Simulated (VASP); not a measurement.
TiO2:

```
Ti O
1.0
    -1.88890    1.88890    4.79172
     1.88890   -1.88890    4.79172
     1.88890    1.88890   -4.79172
Ti O
2 4
Direct
  0.00000 0.00000 0.00000
  0.75000 0.25000 0.50000
  0.20729 0.20729 0.00000
  0.95729 0.45729 0.50000
  0.54271 0.04271 0.50000
  0.79271 0.79271 0.00000
```

Base run:

```yaml
Program: VASP 6.6.1
Functional: PBE
Potentials_or_basis: VASP PAW PBE potentials, release 64 (Ti_sv, O)
Cutoff: 520 eV
k_mesh: 10 × 10 × 10
Occupations: gaussian, width 0.01 eV
Spin: no spin polarisation
```

Its results: band gap on the k mesh 2.14 eV (least direct gap 2.45 eV); pressure 5.4 GPa; largest force 0.107 eV/Å.

Q: The run is repeated on the same cell with these changes: functional from PBE to r2SCAN; further incar settings from ALGO = Normal; EDIFF = 1e-06; NBANDS = 33 to ALGO = Normal; EDIFF = 1e-07; NBANDS = 33. What comes out?

A: Band gap on the k mesh 2.56 eV (least direct gap 2.89 eV); pressure 1.2 GPa; largest force 0.026 eV/Å.

Caveats: the cell stands under pressure (at least some runs); the PAW data sets were made with another functional, which shifts forces and pressure a little (at least some runs).

A k mesh can miss the band edges.

Wall times with 6 atoms in the input: PBE single point, 8.2 min; r2SCAN single point, 29 min. They ran on one MPI rank of Intel Xeon 8259CL. Launch command: `mpirun -np 1 vasp_std > vasp.out`. Each time covers all that its run computed. The hosts were shared with other jobs, which can slow a run.
